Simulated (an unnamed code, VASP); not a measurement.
Two plane-wave programs on Ga2BAs3

```
Ga B As
1.0
     5.45913    0.00000    0.00000
    -2.72957    4.72775    0.00000
     0.00000    0.00000    6.23999
Ga B As
2 1 3
Direct
  0.00000 0.00000 0.81030
  0.00000 0.00000 0.18970
  0.00000 0.00000 0.50000
  0.50000 0.00000 0.50000
  0.00000 0.50000 0.50000
  0.50000 0.50000 0.50000
```

Alike in both runs: functional PBE; k mesh 12 × 12 × 6; occupations gaussian, width 0.1 eV; no spin polarisation.

The unnamed code relaxed the structure, and its values are those at the end. VASP's run is a single point on that final structure, the one shown.

|  | VASP | unnamed code |
| --- | --- | --- |
| version | VASP 6.6.1 | unnamed code |
| potentials or method | VASP PAW PBE potentials, release 64 (Ga_d, B, As) | scalar-relativistic, plane waves, PAW |
| plane-wave cutoff (eV) | 520 | 420 |
| valence electrons in the cell | 44 | 74 |

|  | VASP | unnamed code | unnamed code less VASP |
| --- | --- | --- | --- |
| gap on the k mesh at the Fermi level (eV) | none | none | - |
| pressure (GPa) | 0.0 | 0.0 | -0.04 |
| rms of the force components (eV/Å) | 0.013 | 0.001 | -0.0117 |

A gap of «none» marks a metal or a gap that the smearing closes. VASP's potentials hold 44 valence electrons a cell and the unnamed code's 74, so a difference there can come from the potentials and not from the codes.

How long it took:

|  | unnamed code | VASP |
| --- | --- | --- |
| wall time | 5.9 min | not given |
| run on | 1 thread | 1 core |
| processor | Intel Xeon at 2.7 GHz | Intel Xeon 6975P-C (Granite Rapids) |
| launch command | `dft run input.yaml --threads 1 --pin off --max-ram 2560MiB --backend cpu --events-out ev --progress --plain --runs-dir out` | `mpirun -np 1 vasp_std > vasp.out` |

Each time is that of a single run on a shared host, so it is rough. The unnamed code's time covers its whole relaxation, of 8 steps. The unnamed code was a development build.
